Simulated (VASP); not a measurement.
A run of VASP 6.6.1 is set up as follows.

Contents of INCAR:

```
ALGO     = Normal         # electronic algorithm
EDIFF    = 1E-7           # SCF threshold, eV
EDIFFG   = -0.02          # ionic threshold
ENCUT    = 500            # plane-wave cutoff, eV
GGA_COMPAT= False        
IBRION   = 2              # ionic algorithm
ISIF     = 3              # what is computed and relaxed
ISMEAR   = 0              # smearing method
LASPH    = True           # aspherical terms in the spheres
LCHARG   = False          # write CHGCAR
LREAL    = False          # projectors in reciprocal space
LWAVE    = False          # write WAVECAR
NELM     = 120            # most SCF steps
NELMIN   = 4            
NSW      = 80             # ionic steps
PREC     = Accurate       # precision mode
SIGMA    = 0.01           # smearing width, eV
```

KPOINTS

```
k-points
0
Gamma
  4 4 4
```

The input POSCAR:

```
ZnCd3S4
1.0
    5.7595460000      0.0000000000      0.0000000000
    0.0000000000      5.7595460000      0.0000000000
    0.0000000000      0.0000000000      5.7595460000
Zn Cd S
1 3 4
Direct
    0.0000000000      0.0000000000      0.0000000000
    0.0000000000      0.5000000000      0.5000000000
    0.5000000000      0.5000000000      0.0000000000
    0.5000000000      0.0000000000      0.5000000000
    0.7636090000      0.7636090000      0.2363910000
    0.7636090000      0.2363910000      0.7636090000
    0.2363910000      0.7636090000      0.7636090000
    0.2363910000      0.2363910000      0.2363910000
```

Potentials or basis: VASP PAW LDA potentials, release 64 (Zn, Cd, S).

The run is started by

```sh
$ cat potpaw_LDA.64/Zn/POTCAR potpaw_LDA.64/Cd/POTCAR potpaw_LDA.64/S/POTCAR > POTCAR
$ mpirun -np 1 vasp_std > vasp.out
```

(1) What does it give for the relaxed cell?

(2) What does it give for the space group after relaxing (to 0.1 Å)?

(3) What does it give for the band gap on the k mesh?

Answers

(1) a = 5.652 Å, b = 5.652 Å, c = 5.652 Å, α = 90.00°, β = 90.00°, γ = 90.00°.

(2) P-43m (No. 215).

(3) 1.18 eV.

Timing: the LDA cell relaxation behind this (8 atoms in its input) took 3.7 min on one MPI rank of Intel Xeon 8481C. The host was shared, so the time is rough.
